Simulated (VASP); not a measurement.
## Pd: electric field gradients with PBE

The system is Pd.

```
CELL_PARAMETERS angstrom
2.63945 0.00000 0.00000
0.00000 2.63945 0.00000
0.00000 0.00000 2.56066
ATOMIC_POSITIONS crystal
Pd 0.00000 0.00000 0.00000
```

This cell differs from its parent crystal: z stretched by -2 % at fixed volume.

```
Program                : VASP 6.6.1
Task                   : electric field gradients
Functional             : PBE
Potentials or basis    : VASP PAW PBE potentials, release 64 (Pd_sv_GW)
Cutoff                 : 470 eV
k mesh                 : 13 × 13 × 13
Occupations            : fermi-dirac, width 0.03 eV
Spin                   : no spin polarisation
Dipole correction      : no
Further INCAR settings : ALGO = Normal; EDIFF = 1e-08; NBANDS = 15
```

```json
{
 "Pressure": "-2.7 GPa",
 "Band gap on the k mesh": "zero (bands 9 and 10 overlap by 1.80 eV)",
 "Largest electric field gradient by atom": "Pd +14.7 V/Å²"
}
```

Stress tensor (GPa, compression positive):
```
-5.62  0.00  0.00
 0.00 -5.62  0.00
 0.00  0.00  3.19
```

Levels at points of the mesh, in eV from the Fermi level:
| k point | band 5 | band 6 | band 7 | band 8 | band 9 | band 10 | band 11 | band 12 | band 13 | band 14 |
| --- | --- | --- | --- | --- | --- | --- | --- | --- | --- | --- |
| (0.00, 0.00, 0.00) | -5.93 | -4.58 | -4.38 | -0.08 | 0.04 | 0.04 | 15.96 | 15.96 | 17.24 | 22.30 |

Electric field gradients, principal values (V/Å²):
| atom | least | middle | greatest (by size) |
| --- | --- | --- | --- |
| 1 Pd | -7.352 | -7.352 | 14.704 |

Run time: 30 s on 1 thread of Intel(R) Xeon(R) Platinum 8488C (Sapphire Rapids), on a shared host, peak memory 0.17 GiB.

Caveat: the stress differs along the axes, from -6 to 3 GPa; without QUAD_EFG the Cq values of the log hold for a quadrupole moment of 1 mb, not for the nuclei.
